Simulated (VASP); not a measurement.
# In2O3 (Ia-3) in VASP: relaxation of cell and atoms with PBEsol

Aim: the relaxation of cell and atoms of In2O3 with PBEsol.

All numbers are computed with VASP 6.6.1; they aren't measurements. Logs are shortened: lines on timing, memory, paths and dates and some standing lists are left out, and cuts for length are marked.

### Step 1. The cell of the first run

It takes space group Ia-3 (No. 206, cubic). The conventional cell has a = 10.117 Å, b = 10.117 Å, c = 10.117 Å, α = 90.00°, β = 90.00°, γ = 90.00°. In (site symmetry -3) has 6 O at 2.16 Å within 2.9 Å. Within 2.8 Å of In (site symmetry 2) lie 6 O at 2.13 to 2.25 Å. O (site symmetry 1) has 4 In at 2.13 to 2.25 Å and 5 O at 2.80 to 2.91 Å within 3.0 Å.

### Step 2. Relaxation of cell and atoms, PBEsol

INCAR

```
ALGO     = Normal         # electronic algorithm
EDIFF    = 1E-6           # SCF threshold, eV
EDIFFG   = -0.003         # ionic threshold
ENCUT    = 600            # plane-wave cutoff, eV
GGA      = PS             # functional
IBRION   = 2              # ionic algorithm
ISIF     = 3              # what is computed and relaxed
ISMEAR   = 0              # smearing method
LASPH    = T              # aspherical terms in the spheres
LCHARG   = F              # write CHGCAR
LREAL    = Auto         
LUSENCCL = F            
LWAVE    = F              # write WAVECAR
NELM     = 100            # most SCF steps
NSW      = 100            # ionic steps
PREC     = Accurate       # precision mode
SIGMA    = 0.01           # smearing width, eV
```

KPOINTS

```
k-points
0
Gamma
  2 2 2
```

POSCAR

```
In2O3
1.0
   -5.0585000000      5.0585000000      5.0585000000
    5.0585000000     -5.0585000000      5.0585000000
    5.0585000000      5.0585000000     -5.0585000000
In O
16 24
Direct
    0.5000000000      0.5000000000      0.5000000000
    0.5000000000      0.0000000000      0.0000000000
    0.0000000000      0.5000000000      0.0000000000
    0.0000000000      0.0000000000      0.5000000000
    0.2500000000      0.7163000000      0.4663000000
    0.7500000000      0.7837000000      0.0337000000
    0.4663000000      0.2500000000      0.7163000000
    0.0337000000      0.7500000000      0.7837000000
    0.7163000000      0.4663000000      0.2500000000
    0.7837000000      0.0337000000      0.7500000000
    0.7500000000      0.2837000000      0.5337000000
    0.2500000000      0.2163000000      0.9663000000
    0.5337000000      0.7500000000      0.2837000000
    0.9663000000      0.2500000000      0.2163000000
    0.2837000000      0.5337000000      0.7500000000
    0.2163000000      0.9663000000      0.2500000000
    0.5354000000      0.7708000000      0.5470000000
    0.7238000000      0.9884000000      0.9530000000
    0.9646000000      0.5116000000      0.2354000000
    0.7762000000      0.7292000000      0.2646000000
    0.5470000000      0.5354000000      0.7708000000
    0.9530000000      0.7238000000      0.9884000000
    0.2354000000      0.9646000000      0.5116000000
    0.2646000000      0.7762000000      0.7292000000
    0.7708000000      0.5470000000      0.5354000000
    0.9884000000      0.9530000000      0.7238000000
    0.5116000000      0.2354000000      0.9646000000
    0.7292000000      0.2646000000      0.7762000000
    0.4646000000      0.2292000000      0.4530000000
    0.2762000000      0.0116000000      0.0470000000
    0.0354000000      0.4884000000      0.7646000000
    0.2238000000      0.2708000000      0.7354000000
    0.4530000000      0.4646000000      0.2292000000
    0.0470000000      0.2762000000      0.0116000000
    0.7646000000      0.0354000000      0.4884000000
    0.7354000000      0.2238000000      0.2708000000
    0.2292000000      0.4530000000      0.4646000000
    0.0116000000      0.0470000000      0.2762000000
    0.4884000000      0.7646000000      0.0354000000
    0.2708000000      0.7354000000      0.2238000000
```

Potentials or basis: VASP PAW PBE potentials, release 64 (In_d, O).

The run is started by

```bash
cat potpaw_PBE.64/In_d/POTCAR potpaw_PBE.64/O/POTCAR > POTCAR
mpirun -np 1 vasp_std > vasp.out
```

OUTCAR:

```text
EDIFF = 1E-6
   EDIFFG = -0.003
   ENCUT = 600
   GGA = PS
   IBRION = 2
   ISIF = 3
   ISMEAR = 0
   LASPH = T
   LREAL = Auto
   NELM = 100
   NSW = 100
   PREC = Accurate

 ion  position               nearest neighbor table
   1  0.500  0.500  0.500-  17 2.16  21 2.16  25 2.16  29 2.16  33 2.16  37 2.16   5 3.34   7 3.34
                             9 3.34  11 3.34  13 3.34  15 3.34   8 3.83  10 3.83   6 3.83  12 3.83
   2  0.500  0.000  0.000-  18 2.16  30 2.16  27 2.16  39 2.16  36 2.16  24 2.16   6 3.34   8 3.34
                             9 3.34  12 3.34  14 3.34  15 3.34  13 3.83   7 3.83  10 3.83  16 3.83
   3  0.000  0.500  0.000-  22 2.16  34 2.16  31 2.16  19 2.16  28 2.16  40 2.16   5 3.34   8 3.34
                            10 3.34  11 3.34  14 3.34  16 3.34  12 3.83   9 3.83  15 3.83   6 3.83
   4  0.000  0.000  0.500-  26 2.16  38 2.16  20 2.16  32 2.16  35 2.16  23 2.16   6 3.34   7 3.34
                            10 3.34  12 3.34  13 3.34  16 3.34   5 3.83   8 3.83  14 3.83  15 3.83
   5  0.250  0.716  0.466-  23 2.13  24 2.13  19 2.19  17 2.19  37 2.25  40 2.25   1 3.34   3 3.34
                            15 3.36  14 3.36  13 3.36  16 3.36   2 3.83   4 3.83   7 3.84   8 3.84
   6  0.750  0.784  0.034-  21 2.13  22 2.13  18 2.19  20 2.19  38 2.25  39 2.25   2 3.34   4 3.34
                            16 3.36  14 3.36  15 3.36  13 3.36   3 3.83   1 3.83   7 3.84   8 3.84
   7  0.466  0.250  0.716-  27 2.13  28 2.13  23 2.19  21 2.19  29 2.25  32 2.25   1 3.34   4 3.34
                            15 3.36  16 3.36  11 3.36  12 3.36   2 3.83   3 3.83   6 3.84   9 3.84
   8  0.034  0.750  0.784-  25 2.13  26 2.13  22 2.19  24 2.19  30 2.25  31 2.25   2 3.34   3 3.34
                            15 3.36  16 3.36  11 3.36  12 3.36   4 3.83   1 3.83   9 3.84  10 3.84
   9  0.716  0.466  0.250-  19 2.13  20 2.13  27 2.19  25 2.19  33 2.25  36 2.25   1 3.34   2 3.34
[... 37 lines left out ...]
  39  0.488  0.765  0.035-  13 2.13   2 2.16  15 2.19   6 2.25
  40  0.271  0.735  0.224-  13 2.13   3 2.16  16 2.19   5 2.25

  LATTYP: Found a body centered cubic cell.
 ALAT       =    10.1170000000

  Lattice vectors:

 A1 = (  -5.0585000000,   5.0585000000,   5.0585000000)
 A2 = (   5.0585000000,  -5.0585000000,   5.0585000000)
 A3 = (   5.0585000000,   5.0585000000,  -5.0585000000)

Analysis of symmetry for initial positions (statically):
=====================================================================
 Subroutine PRICEL returns:
 Original cell was already a primitive cell.

 Routine SETGRP: Setting up the symmetry group for a
 body centered cubic supercell.

 Subroutine GETGRP returns: Found 24 space group operations
 (whereof  6 operations were pure point group operations)
 out of a pool of 48 trial point group operations.

The static configuration has the point symmetry S_6 .
 The point group associated with its full space group is T_h .

Analysis of symmetry for dynamics (positions and initial velocities):
=====================================================================
 Subroutine PRICEL returns:
 Original cell was already a primitive cell.

 Routine SETGRP: Setting up the symmetry group for a
 body centered cubic supercell.

 Subroutine GETGRP returns: Found 24 space group operations
 (whereof  6 operations were pure point group operations)
 out of a pool of 48 trial point group operations.

The dynamic configuration has the point symmetry S_6 .
 The point group associated with its full space group is T_h .

 Subroutine INISYM returns: Found 24 space group operations
 (whereof  6 operations are pure point group operations),
 and found     1 'primitive' translations

----------------------------------------------------------------------------------------

                                     Primitive cell

  volume of cell :     517.7561

  direct lattice vectors                    reciprocal lattice vectors
    -5.058500000  5.058500000  5.058500000     0.000000000  0.098843531  0.098843531
     5.058500000 -5.058500000  5.058500000     0.098843531  0.000000000  0.098843531
     5.058500000  5.058500000 -5.058500000     0.098843531  0.098843531  0.000000000

  length of vectors
     8.761579010  8.761579010  8.761579010     0.139785862  0.139785862  0.139785862

  position of ions in fractional coordinates (direct lattice)
     0.500000000  0.500000000  0.500000000
     0.500000000  0.000000000  0.000000000
     0.000000000  0.500000000  0.000000000
     0.000000000  0.000000000  0.500000000
     0.250000000  0.716300000  0.466300000
     0.750000000  0.783700000  0.033700000
[... 32 lines left out ...]
     0.488400000  0.764600000  0.035400000
[... 69 lines left out ...]
 Found      3 irreducible k-points:

 Following reciprocal coordinates:
            Coordinates               Weight
  0.000000  0.000000  0.000000      1.000000
  0.500000  0.000000  0.000000      6.000000
  0.500000  0.500000  0.500000      1.000000
   k-points           NKPTS =      3   k-points in BZ     NKDIM =      3   number of bands    NBANDS=    211
   number of dos      NEDOS =    301   number of ions     NIONS =     40
   total plane-waves  NPLWV = 343000
   dimension x,y,z NGX =    70 NGY =   70 NGZ =   70
   dimension x,y,z NGXF=   140 NGYF=  140 NGZF=  140
   ions per type =              16  24
   NGX,Y,Z   is equivalent  to a cutoff of  13.28, 13.28, 13.28 a.u.
   NGXF,Y,Z  is equivalent  to a cutoff of  26.56, 26.56, 26.56 a.u.
 SYSTEM =  unknown system
   PREC   = accura    normal or accurate (medium, high low for compatibility)
   ISTART =      0    job   : 0-new  1-cont  2-samecut
   ICHARG =      2    charge: 1-file 2-atom 10-const
   ISPIN  =      1    spin polarized calculation?
   LNONCOLLINEAR =      F non collinear calculations
   LSORBIT =      F    spin-orbit coupling
   LASPH  =      T    aspherical Exc in radial PAW
   ENCUT  =  600.0 eV  44.10 Ry    6.64 a.u.  17.50 17.50 17.50*2*pi/ulx,y,z
   NELM   =    100;   NELMIN=  2; NELMDL= -5     # of ELM steps
   EDIFF  = 0.1E-05   stopping-criterion for ELM
   LREAL  =      T    real-space projection
   EDIFFG = -.3E-02   stopping-criterion for IOM
   NSW    =    100    number of steps for IOM
   IBRION =      2    ionic relax: 0-MD 1-quasi-New 2-CG
   NFREE  =      1    steps in history (QN), initial steepest desc. (CG)
   ISIF   =      3    stress and relaxation
   ISYM   =      2    0-nonsym 1-usesym 2-fastsym
   POTIM  = 0.5000    time-step for ionic-motion
   TEBEG  =    0.0;   TEEND  =   0.0 temperature during run
   PSTRESS=    0.0 pullay stress
   NELECT =     352.0000    total number of electrons
   NUPDOWN=      -1.0000    fix difference up-down
   EMIN   =  10.00;   EMAX   =-10.00  energy-range for DOS
   EFERMI =   0.00;   METHOD = LEGACY
   ISMEAR =     0;   SIGMA  =   0.01  broadening in eV -4-tet -1-fermi 0-gaus
   EFERMI_NEDOS =   21; number of points for ismear=-14 and -15
   IALGO  =     38    algorithm
   IMIX   =      4    mixing-type and parameters
     AMIX     =   0.40;   BMIX     =  1.00
     AMIX_MAG =   1.60;   BMIX_MAG =  1.00
  volume/ion in A,a.u.               =      12.94        87.35
  Fermi-wavevector in a.u.,A,eV,Ry     =   1.439508  2.720275 28.193750  2.072182
  Thomas-Fermi vector in A             =   2.558355
   LORBIT       =      0    0 simple, 1 ext, 2 COOP (PROOUT), +10 PAW based schemes
   GGA     = PS    functional components
   LHFCALC =     F    Hartree Fock is set to
   AEXX    =    0.0000 exact exchange contribution
   IVDW    =     0    specifies the selected vdW correction
   LEPSILON=     F    determine dielectric tensor
   LRPA    =     F    only Hartree local field effects (RPA)
 conjugate gradient relaxation of ions
 non-spin polarized calculation
 Gauss-broadening in eV      SIGMA  =   0.01
  energy-cutoff  :      600.00
  volume of cell :      517.76
 maximum number of plane-waves:     17357
 NGX is ok and might be reduce to    70

--------------------------------------- Ionic step        1  -------------------------------------------

 number of electron     352.0000043 magnetization

 Free energy of the ion-electron system (eV)
  ---------------------------------------------------
  ext. energy  EPLUGINS =         0.00000000
  ---------------------------------------------------
  free energy    TOTEN  =      -238.45207278 eV

  energy without entropy =     -238.45207278  energy(sigma->0) =     -238.45207278

------------------------ aborting loop because EDIFF is reached ----------------------------------------

  FORCE on cell =-STRESS in cart. coord.  units (eV):
  Direction    XX          YY          ZZ          XY          YZ          ZX
  --------------------------------------------------------------------------------------
  -------------------------------------------------------------------------------------
  Total        6.9751137      6.9751137      6.9751137     -0.0000000     -0.0000000      0.0000000
  in kB       21.5842330     21.5842330     21.5842330     -0.0000000     -0.0000000      0.0000000
  external PRESSURE =      21.5842330 kB  Pullay stress =       0.0000000 kB
[... 203 lines left out ...]
  FREE ENERGIE OF THE ION-ELECTRON SYSTEM (eV)
  ---------------------------------------------------
  free  energy   TOTEN  =      -238.5645718446 eV

  energy  without entropy=     -238.5645718446  energy(sigma->0) =     -238.56457184

[... ionic steps 4 to 10 ...]

--------------------------------------- Ionic step       11  -------------------------------------------

 number of electron     352.0000018 magnetization

------------------------ aborting loop because EDIFF is reached ----------------------------------------
[... 143 lines left out ...]
--------------------------------------- Ionic step       13  -------------------------------------------

 number of electron     352.0000014 magnetization

 Free energy of the ion-electron system (eV)
  ---------------------------------------------------
  ext. energy  EPLUGINS =         0.00000000
  ---------------------------------------------------
  free energy    TOTEN  =      -238.61405792 eV

  energy without entropy =     -238.61405792  energy(sigma->0) =     -238.61405792

 E-fermi :   5.2591     XC(G=0): -11.2198

 val. band max:        5.1996331036   @ k =   0.0000   0.0000   0.0000
 cond. band min:       6.2194744294   @ k =   0.0000   0.0000   0.0000
 fundamental gap:      1.0198413258
 Fermi energy:         5.2591324646

 k-point     1 :       0.0000    0.0000    0.0000
  band No.  band energies     occupation
      1     -12.4778      2.00000
      2     -11.8588      2.00000
      3     -11.8588      2.00000
      4     -11.7844      2.00000
      5     -11.7844      2.00000
      6     -11.7844      2.00000
[... 562 lines left out ...]
    187      11.6105      0.00000
    188      11.7126      0.00000
 [bands above 188 left out]

------------------------ aborting loop because EDIFF is reached ----------------------------------------

  FORCE on cell =-STRESS in cart. coord.  units (eV):
  Direction    XX          YY          ZZ          XY          YZ          ZX
  --------------------------------------------------------------------------------------
  -------------------------------------------------------------------------------------
  Total        0.0274725      0.0274725      0.0274725      0.0000000      0.0000000      0.0000000
  in kB        0.0837140      0.0837140      0.0837140      0.0000000      0.0000000      0.0000000
  external PRESSURE =       0.0837140 kB  Pullay stress =       0.0000000 kB
[... 55 lines left out ...]
  FREE ENERGIE OF THE ION-ELECTRON SYSTEM (eV)
  ---------------------------------------------------
  free  energy   TOTEN  =      -238.6140579203 eV

  energy  without entropy=     -238.6140579203  energy(sigma->0) =     -238.61405792

 reached required accuracy - stopping structural energy minimisation
```

It took 15 min on 1 × NVIDIA H100 80GB with 1 thread of Intel Xeon Platinum 8481C at 2.70GHz (Sapphire Rapids), shared host; peak memory 1.6 GiB.

What came out:

| Property | Result |
| --- | --- |
| Free energy | -238.6141 eV |
| Relaxed volume | 13.14 Å³/atom |
| Relaxed cell | a = 8.807 Å, b = 8.807 Å, c = 8.807 Å, α = 109.47°, β = 109.47°, γ = 109.47° |
| Space group after relaxing (to 0.1 Å) | Ia-3 (No. 206) |
| Energy gained by relaxing | 4.0 meV/atom |
| Ionic steps | 13 |
| Pressure after relaxing | 0.0 GPa |
| Band gap on the k mesh | 1.02 eV |

Forces in eV/Å, atoms in the order of the input:
```
In   0.000  0.000  0.000
In   0.000  0.000  0.000
In   0.000  0.000  0.000
In   0.000  0.000  0.000
In   0.002  0.000  0.000
In  -0.002  0.000  0.000
In   0.000  0.002  0.000
In   0.000 -0.002  0.000
In   0.000  0.000  0.002
In   0.000  0.000 -0.002
In  -0.002  0.000  0.000
In   0.002  0.000  0.000
In   0.000 -0.002  0.000
In   0.000  0.002  0.000
In   0.000  0.000 -0.002
In   0.000  0.000  0.002
O    0.000  0.003  0.000
O    0.000 -0.003  0.000
O    0.000 -0.003  0.000
O    0.000  0.003  0.000
O    0.000  0.000  0.003
O    0.000  0.000 -0.003
O    0.000  0.000 -0.003
O    0.000  0.000  0.003
O    0.003  0.000  0.000
O   -0.003  0.000  0.000
O   -0.003  0.000  0.000
O    0.003  0.000  0.000
O    0.000 -0.003  0.000
O    0.000  0.003  0.000
O    0.000  0.003  0.000
O    0.000 -0.003  0.000
O    0.000  0.000 -0.003
O    0.000  0.000  0.003
O    0.000  0.000  0.003
O    0.000  0.000 -0.003
O   -0.003  0.000  0.000
O    0.003  0.000  0.000
O    0.003  0.000  0.000
O   -0.003  0.000  0.000
```

The path:
```
step  energy change (eV)  largest force (eV/Å)  pressure (GPa)  volume (Å³)
   1              0.0000                0.3390            2.16       517.76
   2             -0.0968                0.1646           -1.89       530.93
   3             -0.1125                0.1903           -0.82       527.32
   4             -0.1500                0.0764           -0.03       525.39
   5             -0.1509                0.0754            0.07       525.05
   6             -0.1568                0.0478            0.07       525.28
   7             -0.1600                0.0299            0.05       525.57
   8             -0.1601                0.0322            0.04       525.64
   9             -0.1611                0.0245           -0.08       525.99
  10             -0.1611                0.0285           -0.11       526.06
  11             -0.1617                0.0176            0.08       525.54
  12             -0.1617                0.0172            0.08       525.53
  13             -0.1620                0.0026            0.01       525.79
```

Final structure:
```xyz
40
Lattice="-5.0845 5.0845 5.0845 5.0845 -5.0845 5.0845 5.0845 5.0845 -5.0845" Properties=species:S:1:pos:R:3 pbc="T T T"
In    2.5423    2.5423    2.5423
In   -2.5423    2.5423    2.5423
In    2.5423   -2.5423    2.5423
In    2.5423    2.5423   -2.5423
In    4.7384    0.0000    2.5423
In    0.3462    0.0000    7.6268
In    2.5423    4.7384    0.0000
In    7.6268    0.3462    0.0000
In    0.0000    2.5423    4.7384
In    0.0000    7.6268    0.3462
In    0.3462    5.0845    2.5423
In    4.7384    5.0845   -2.5423
In    2.5423    0.3462    5.0845
In   -2.5423    4.7384    5.0845
In    5.0845    2.5423    0.3462
In    5.0845   -2.5423    4.7384
O     3.9661    1.5714    3.8861
O     6.2029    3.5132    3.8861
O    -1.1184    3.5132    6.2829
O     1.1184    1.5714    6.2829
O     3.8861    3.9661    1.5714
O     3.8861    6.2029    3.5132
O     6.2829   -1.1184    3.5132
O     6.2829    1.1184    1.5714
O     1.5714    3.8861    3.9661
O     3.5132    3.8861    6.2029
O     3.5132    6.2829   -1.1184
O     1.5714    6.2829    1.1184
O     1.1184    3.5132    1.1984
O    -1.1184    1.5714    1.1984
O     6.2029    1.5714   -1.1984
O     3.9661    3.5132   -1.1984
O     1.1984    1.1184    3.5132
O     1.1984   -1.1184    1.5714
O    -1.1984    6.2029    1.5714
O    -1.1984    3.9661    3.5132
O     3.5132    1.1984    1.1184
O     1.5714    1.1984   -1.1184
O     1.5714   -1.1984    6.2029
O     3.5132   -1.1984    3.9661
```

Caveat: the k points lie up to 0.44 Å⁻¹ apart in the final cell; the PAW data sets were made with another functional, which shifts forces and pressure a little; spin-orbit coupling is left out, which moves the levels of the heavy elements. Zero-point motion and thermal expansion aren't in these numbers.
